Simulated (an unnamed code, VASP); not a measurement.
# Two plane-wave programs on AlN

```
Al N
1.0
     3.14492    0.00000    0.00000
    -1.57246    2.68846    0.00000
     0.00000    0.00000    4.97288
Al N
2 2
Cartesian
  0.0000 1.7903 -0.0025
  1.5725 0.8982 2.4839
  0.0000 1.7855 1.9022
  1.5725 0.9030 4.3886
```

Change from the starting cell: strained cell.

Alike in both runs: task relaxation of the atoms; functional PBEsol; k mesh 8 × 8 × 4; occupations gaussian, width 0.02 eV; no spin polarisation.

```csv
,VASP,unnamed code
version,VASP 6.6.1,unnamed code
potentials or method,"VASP PAW PBE potentials, release 64 (Al, N)","scalar-relativistic, plane waves, PAW"
plane-wave cutoff (eV),520,420
valence electrons in the cell,16,16
```

```csv
,VASP,unnamed code,unnamed code less VASP
"gap on the k mesh at the Fermi level, each at its own relaxed structure (eV)",4.04,4.02,-0.016
```

VASP's potentials were made for PBE, not for PBEsol. The unnamed code's warnings: stress scf threshold loose.

Noted on VASP's run: the relaxation stopped at its first step, so nothing moved.

Cost of the runs:

- unnamed code: 0.7 s of wall time on 8 threads of an Intel Xeon 6975P-C (Granite Rapids), started by `dft run input.yaml --threads 8 --pin off --max-ram 22528MiB --backend cpu --events-out ev --progress --plain --runs-dir out`.

Each time is that of a single run on a shared host, so it is rough. The unnamed code's time covers its whole relaxation, of 2 steps. The unnamed code was a development build.
